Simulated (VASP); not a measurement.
SiO2, 24 atoms in the cell. The typed cell holds 24 atoms: a = 10.127 Å, b = 5.063 Å, c = 10.127 Å, α = 121.42°, β = 121.42°, γ = 87.56°. 

| Property | Result |
| --- | --- |
| Program | VASP 6.6.1 |
| Task | single point |
| Functional | r2SCAN |
| Potentials or basis | VASP PAW PBE potentials, release 64 (Si, O) |
| Cutoff | 660 eV |
| k mesh | 1 × 1 × 1 |
| Occupations | gaussian, width 0.01 eV |
| Spin | no spin polarisation |
| Dipole correction | no |
| Further INCAR settings | ALGO = Normal; EDIFF = 1e-06; NBANDS = 82 |

Potentials or basis: VASP PAW PBE potentials, release 64 (Si, O).

Launch:

```console
$ cat potpaw_PBE.64/Si/POTCAR potpaw_PBE.64/O/POTCAR > POTCAR
$ cp INCAR.step1 INCAR
$ mpirun -np 1 vasp_gam > vasp.out
$ cp INCAR.step2 INCAR
$ mpirun -np 1 vasp_gam > vasp.out
```

Hardware: 1 thread of Intel Xeon 8259CL, with other jobs on the host.

Problem. Estimate the wall time of this run.

Solution. Wall time 9.6 min on 1 thread of Intel Xeon 8259CL, on a shared host, peak memory 0.77 GiB. Counts: k points 1.
